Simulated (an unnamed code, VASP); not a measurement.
**Two plane-wave programs on Na3HSe**

```
Na H Se
1.0
     4.49510    0.00000    0.00000
     0.00000    4.49510    0.00000
     0.00000    0.00000    4.49510
Na H Se
3 1 1
Cartesian
  0.0000 2.2476 2.2476
  2.2476 0.0000 2.2476
  2.2476 2.2476 0.0000
  2.2476 2.2476 2.2476
  0.0000 0.0000 0.0000
```

Alike in both runs: functional PBEsol; k mesh 6 × 6 × 6; occupations gaussian, width 0.02 eV; no spin polarisation.

The unnamed code relaxed the structure, and its values are those at the end. VASP's run is a single point on that final structure, the one shown.

|  | VASP | unnamed code |
| --- | --- | --- |
| version | VASP 6.6.1 | unnamed code |
| potentials or method | VASP PAW PBE potentials, release 64 (Na_pv, H, Se) | scalar-relativistic, plane waves, PAW |
| plane-wave cutoff (eV) | 520 | 420 |
| valence electrons in the cell | 28 | 44 |

```csv
,VASP,unnamed code,unnamed code less VASP
gap on the k mesh at the Fermi level (eV),2.82,2.82,+0.001
least direct gap on the mesh (eV),2.96,2.96,+0.001
pressure (GPa),0.1,0.0,-0.06
```

VASP's potentials were made for PBE, not for PBEsol. VASP's potentials hold 28 valence electrons a cell and the unnamed code's 44, so a difference there can come from the potentials and not from the codes.

Run times:

|  | unnamed code | VASP |
| --- | --- | --- |
| wall time | 5.1 s | not given |
| run on | 2 threads | 1 core |
| processor | Arm Neoverse V2 | Intel Xeon Platinum 8259CL (Skylake/Cascade Lake) |
| launch command | `dft run input.yaml --threads 2 --pin off --max-ram 5120MiB --backend cpu --events-out ev --progress --plain --runs-dir out` | `mpirun -np 1 vasp_std > vasp.out` |

Each run was timed once on a host shared with other jobs, which can slow it. The unnamed code's time covers its whole relaxation, of 4 steps. The unnamed code was a development build. These times show the scale of the cost.
